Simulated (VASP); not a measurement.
# Cs8In4Ag3Cl24 (a cell with a defect) in VASP: a series of runs

Runs on Cs8In4Ag3Cl24 (a cell with a defect). Level: PBE+D3(BJ). Tasks: single point.

All numbers are computed with VASP 6.6.1; they aren't measurements. Logs are shortened: lines on timing, memory, paths and dates and some standing lists are left out, and cuts for length are marked.

### 1 The cell of the first run

The cell holds a defect, 39 atoms: a = 10.680 Å, b = 10.680 Å, c = 10.680 Å, α = 90.00°, β = 90.00°, γ = 90.00°.

### 2 Single point, PBE+D3(BJ)

INCAR

```
  PREC = Accurate
  ENCUT = 400
  EDIFF = 1E-6
  ISMEAR = -1
  SIGMA = 0.05
  LREAL = Auto
  LASPH = True
  NELM = 120
  ALGO = Normal
  ISIF = 2
  LWAVE = False
  LCHARG = False
  GGA = PE
  IVDW = 12
  NELECT = 326.0
  NBANDS = 188
  GGA_COMPAT = False
```

KPOINTS

```
Automatic mesh
0
Gamma
  1 1 1
```

POSCAR

```
Cs8In4Ag3Cl24
1.0
   10.6804000000      0.0000000000      0.0000000000
    0.0000000000     10.6804000000      0.0000000000
    0.0000000000      0.0000000000     10.6804000000
Cs In Ag Cl
8 4 3 24
Direct
    0.6957698214      0.7548593686      0.7166211003
    0.2121737014      0.2438953597      0.2097206097
    0.2490075278      0.2289052844      0.7265832740
    0.7390359912      0.7697558144      0.2037002359
    0.2403842553      0.7105164601      0.2637073518
    0.7514138047      0.2457773117      0.7349537471
    0.7128571964      0.2368076102      0.2601494326
    0.1941781207      0.7554679600      0.7465918879
   -0.0327515823     -0.0176585147      0.0192970301
    0.5069753942      0.4903842553     -0.0217501217
    0.4664244785      0.0065727875      0.4871353133
    0.0020317591      0.4875004681      0.4879311636
    0.4927062657      0.5274896071      0.4747481368
   -0.0625819258     -0.0174057151      0.5073218232
    0.4708250627      0.0153271413      0.0062918992
    0.2512078199      0.4595801655      0.4802816374
    0.4883337703      0.4867420696      0.2118272724
    0.7502996142      0.5084360136      0.4680349051
    0.4898037527      0.2561233662      0.5083236583
    0.4784839519      0.7486798247      0.4609284296
    0.4988670836      0.4685030523      0.7393262425
    0.6970525448     -0.0221152766      0.5366840193
   -0.0927961500      0.0079959552      0.2352627242
    0.2418823265      0.0232950077      0.4670424329
    0.0128553238      0.7220328827      0.4664900191
   -0.0377045804      0.2382026890      0.4684843264
    0.0091007827      0.0070315719      0.7522751957
    0.7507209468      0.4964420808     -0.0286693382
    0.0088947979      0.4892981536      0.7265926370
    0.2705891165      0.4960020224     -0.0325081458
   -0.0192502153      0.2242519007     -0.0227051421
   -0.0493333583      0.7643627579     -0.0138758848
   -0.0310662522      0.5002527995      0.2404310700
    0.2204786338     -0.0240159545      0.0119377551
    0.4308921014     -0.0513838433      0.7195797910
    0.7163870267      0.0097561889     -0.0282760945
    0.5133609228      0.7366016254     -0.0454196472
    0.5150930677      0.2618628516     -0.0153458672
    0.4963671773     -0.0250646043      0.2401595446
```

Potentials or basis: VASP PAW PBE potentials, release 64 (Cs_sv, In_d, Ag, Cl).

Launch:

```bash
$ cat potpaw_PBE.64/Cs_sv/POTCAR potpaw_PBE.64/In_d/POTCAR potpaw_PBE.64/Ag/POTCAR potpaw_PBE.64/Cl/POTCAR > POTCAR
$ mpirun -np 1 vasp_gam > vasp.out
```

OUTCAR:

```text
PREC = Accurate
   ENCUT = 400
   EDIFF = 1E-6
   ISMEAR = -1
   LREAL = Auto
   LASPH = True
   NELM = 120
   ISIF = 2
   GGA = PE
   IVDW = 12
   NELECT = 326.0
 IVDW          = 12

 ion  position               nearest neighbor table
   1  0.696  0.755  0.717-
   2  0.212  0.244  0.210-
   3  0.249  0.229  0.727-
   4  0.739  0.770  0.204-
   5  0.240  0.711  0.264-
   6  0.751  0.246  0.735-
   7  0.713  0.237  0.260-
   8  0.194  0.755  0.747-
   9  0.967  0.982  0.019-  32 2.36  23 2.41  31 2.63  34 2.71  36 2.74  27 2.90
  10  0.507  0.490  0.978-  38 2.44  17 2.50  30 2.53  21 2.56  28 2.61  37 2.64
  11  0.466  0.007  0.487-  24 2.41  22 2.54  35 2.59  39 2.68  19 2.69  20 2.77
  12  0.002  0.488  0.488-  25 2.52  29 2.55  33 2.67  16 2.68  26 2.70  18 2.71
  13  0.493  0.527  0.475-  20 2.37  16 2.68  18 2.76  17 2.84  21 2.90  19 2.92
  14  0.937  0.983  0.507-  22 2.59  27 2.74  26 2.77  25 2.93  23 2.94
  15  0.471  0.015  0.006-  39 2.55  36 2.65  38 2.69  34 2.71  37 3.06
  16  0.251  0.460  0.480-  12 2.68  13 2.68
  17  0.488  0.487  0.212-  10 2.50  13 2.84
  18  0.750  0.508  0.468-  12 2.71  13 2.76
  19  0.490  0.256  0.508-  11 2.69  13 2.92
  20  0.478  0.749  0.461-  13 2.37  11 2.77
  21  0.499  0.469  0.739-  10 2.56  13 2.90
  22  0.697  0.978  0.537-  11 2.54  14 2.59
  23  0.907  0.008  0.235-   9 2.41  14 2.94
  24  0.242  0.023  0.467-  11 2.41
  25  0.013  0.722  0.466-  12 2.52  14 2.93
  26  0.962  0.238  0.468-  12 2.70  14 2.77
  27  0.009  0.007  0.752-  14 2.74   9 2.90
  28  0.751  0.496  0.971-  10 2.61
  29  0.009  0.489  0.727-  12 2.55
  30  0.271  0.496  0.967-  10 2.53
  31  0.981  0.224  0.977-   9 2.63
  32  0.951  0.764  0.986-   9 2.36
  33  0.969  0.500  0.240-  12 2.67
  34  0.220  0.976  0.012-   9 2.71  15 2.71
  35  0.431  0.949  0.720-  11 2.59
  36  0.716  0.010  0.972-  15 2.65   9 2.74
  37  0.513  0.737  0.955-  10 2.64  15 3.06
  38  0.515  0.262  0.985-  10 2.44  15 2.69
  39  0.496  0.975  0.240-  15 2.55  11 2.68

  LATTYP: Found a simple cubic cell.
 ALAT       =    10.6804000000

  Lattice vectors:

 A1 = (  10.6804000000,   0.0000000000,   0.0000000000)
 A2 = (   0.0000000000,  10.6804000000,   0.0000000000)
 A3 = (   0.0000000000,   0.0000000000,  10.6804000000)

Analysis of symmetry for initial positions (statically):
=====================================================================
 Subroutine PRICEL returns:
 Original cell was already a primitive cell.

 Routine SETGRP: Setting up the symmetry group for a
 simple cubic supercell.

 Subroutine GETGRP returns: Found  1 space group operations
[... 172 lines left out ...]
   NFREE  =      0    steps in history (QN), initial steepest desc. (CG)
   ISIF   =      2    stress and relaxation
   ISYM   =      2    0-nonsym 1-usesym 2-fastsym
   POTIM  = 0.5000    time-step for ionic-motion
   TEBEG  =    0.0;   TEEND  =   0.0 temperature during run
   PSTRESS=    0.0 pullay stress
   NELECT =     326.0000    total number of electrons
   NUPDOWN=      -1.0000    fix difference up-down
   EMIN   =  10.00;   EMAX   =-10.00  energy-range for DOS
   EFERMI =   0.00;   METHOD = LEGACY
   ISMEAR =    -1;   SIGMA  =   0.05  broadening in eV -4-tet -1-fermi 0-gaus
   EFERMI_NEDOS =   21; number of points for ismear=-14 and -15
   IALGO  =     38    algorithm
   IMIX   =      4    mixing-type and parameters
     AMIX     =   0.40;   BMIX     =  1.00
     AMIX_MAG =   1.60;   BMIX_MAG =  1.00
  volume/ion in A,a.u.               =      31.24       210.81
  Fermi-wavevector in a.u.,A,eV,Ry     =   1.054937  1.993542 15.141815  1.112892
  Thomas-Fermi vector in A             =   2.190116
   LORBIT       =      0    0 simple, 1 ext, 2 COOP (PROOUT), +10 PAW based schemes
   GGA     = PE    functional components
   LHFCALC =     F    Hartree Fock is set to
   AEXX    =    0.0000 exact exchange contribution
   IVDW    =    12    specifies the selected vdW correction
   LEPSILON=     F    determine dielectric tensor
   LRPA    =     F    only Hartree local field effects (RPA)
 non-spin polarized calculation
  energy-cutoff  :      400.00
  volume of cell :     1218.32
 maximum number of plane-waves:     11060
 NGX is ok and might be reduce to    70
   NGX = 35   NGY = 35   NGZ = 35

 number of electron     325.9999971 magnetization

 Free energy of the ion-electron system (eV)
  ---------------------------------------------------
  ext. energy  EPLUGINS =         0.00000000
  ---------------------------------------------------
  free energy    TOTEN  =      -120.37382286 eV

  energy without entropy =     -120.37381981  energy(sigma->0) =     -120.37382133

 E-fermi :   1.3535     XC(G=0):  -8.1909

 val. band max:        0.6552065510   @ k =   0.0000   0.0000   0.0000
 cond. band min:       2.0436449060   @ k =   0.0000   0.0000   0.0000
 fundamental gap:      1.3884383550
 Fermi energy:         1.3534677344

 k-point     1 :       0.0000    0.0000    0.0000
  band No.  band energies     occupation
      1     -19.2887      2.00000
      2     -19.1817      2.00000
      3     -19.0066      2.00000
      4     -18.9775      2.00000
      5     -18.9622      2.00000
      6     -18.9351      2.00000
[... 167 lines left out ...]
    174       6.2763      0.00000
    175       6.3873      0.00000
 [bands above 175 left out]

------------------------ aborting loop because EDIFF is reached ----------------------------------------

 Edisp (eV)   -8.09844

 E8    (eV) :    -3.6173

  FORCE on cell =-STRESS in cart. coord.  units (eV):
  Direction    XX          YY          ZZ          XY          YZ          ZX
  --------------------------------------------------------------------------------------
  -------------------------------------------------------------------------------------
  Total       2.93284     6.43427     3.32629     0.08321     0.10294    -2.18788
  in kB       3.85688     8.46149     4.37430     0.10942     0.13537    -2.87721
  external pressure =        5.56 kB  Pullay stress =        0.00 kB

 VOLUME and BASIS-vectors are now :
 -----------------------------------------------------------------------------
  energy-cutoff  :      400.00
  volume of cell :     1218.32
      direct lattice vectors                 reciprocal lattice vectors
    10.680400000  0.000000000  0.000000000     0.093629452  0.000000000  0.000000000
     0.000000000 10.680400000  0.000000000     0.000000000  0.093629452  0.000000000
     0.000000000  0.000000000 10.680400000     0.000000000  0.000000000  0.093629452

 POSITION                                       TOTAL-FORCE (eV/Angst)
 -----------------------------------------------------------------------------------
      7.43110      8.06220      7.65380         0.328537     -0.796905      0.433381
      2.26610      2.60490      2.23990         0.016647      0.260348      0.004250
      2.65950      2.44480      7.76020        -0.140348      0.270982      0.271521
      7.89320      8.22130      2.17560        -0.612063     -0.997887      0.265162
      2.56740      7.58860      2.81650         0.084002      0.022963     -0.606518
      8.02540      2.62500      7.84960         0.027550      0.220037      0.154558
[... 31 lines left out ...]
      5.50140      2.79680     10.51650        -0.190013     -1.032471      0.021376
      5.30140     10.41270      2.56500        -0.091333      0.357766      0.746092
 -----------------------------------------------------------------------------------
    total drift:                               -0.000595     -0.003862     -0.001030

  FREE ENERGIE OF THE ION-ELECTRON SYSTEM (eV)
  ---------------------------------------------------
  free  energy   TOTEN  =      -128.4722631968 eV

  energy  without entropy=     -128.4722601489  energy(sigma->0) =     -128.47226167
```

stdout:

```text
POSCAR found type information on POSCAR CsInAgCl
 POSCAR found :  4 types and      39 ions
 scaLAPACK will be used
 LDA part: xc-table for (Slater+PW92), standard interpolation
 POSCAR, INCAR and KPOINTS ok, starting setup
 FFT: planning ... GRIDC
 FFT: planning ... GRID_SOFT
 FFT: planning ... GRID
 WAVECAR not read
 entering main loop
 the old and the new charge density differ
 old charge density:   325.00000 new  326.00000
    0.198E+01
```

It took 9.2 min on 1 thread of Intel Xeon 8259CL, shared host; peak memory 0.72 GiB.

What came out:

```yaml
Free_energy: -128.4723 eV
Largest_force: 2.343 eV/Å
Dispersion_energy_per_atom: -0.208 eV
```

Forces in eV/Å, atoms in the order of the input:
```
Cs   0.329 -0.797  0.433
Cs   0.017  0.260  0.004
Cs  -0.140  0.271  0.272
Cs  -0.612 -0.998  0.265
Cs   0.084  0.023 -0.607
Cs   0.028  0.220  0.155
Cs  -0.139  0.579 -0.220
Cs   0.131 -0.376  0.133
In   0.222  1.658 -1.640
In   0.319  1.070 -0.523
In   0.256 -0.020  0.055
In  -0.514 -0.386 -0.403
Ag   0.249 -1.116  0.250
Ag   0.427  0.076  0.208
Ag  -0.037 -0.231 -0.408
Cl  -0.833  0.113 -0.106
Cl   0.053  0.118  0.469
Cl   0.156 -0.006  0.360
Cl   0.193 -1.004 -0.336
Cl  -0.066  1.034  0.086
Cl   0.078  0.243 -0.229
Cl   0.248  0.660 -0.614
Cl   0.717  0.058  0.894
Cl  -0.614 -0.088 -0.299
Cl  -0.166  0.726  0.374
Cl   0.239  0.239  0.165
Cl  -0.360 -0.203 -0.387
Cl  -0.729  0.000  0.074
Cl  -0.143 -0.128 -0.823
Cl  -0.077  0.019  0.151
Cl   0.066 -0.822  0.445
Cl   0.294 -0.451 -0.171
Cl   0.538 -0.267  0.680
Cl  -0.304 -0.011  0.244
Cl   0.265  0.545 -0.081
Cl   0.444 -0.116 -0.128
Cl  -0.333 -0.216  0.492
Cl  -0.190 -1.032  0.021
Cl  -0.091  0.358  0.746
```

Caveat: the k points lie up to 0.59 Å⁻¹ apart; the cell carries a net charge on a neutralising background, which shifts energy and pressure; the cell is charged against a uniform background, so pressure and absolute levels hang on convention; the atoms stand as in a frame of molecular dynamics; spin-orbit coupling is left out, which moves the levels of the heavy elements.

(Continued in part 2 of 2.)
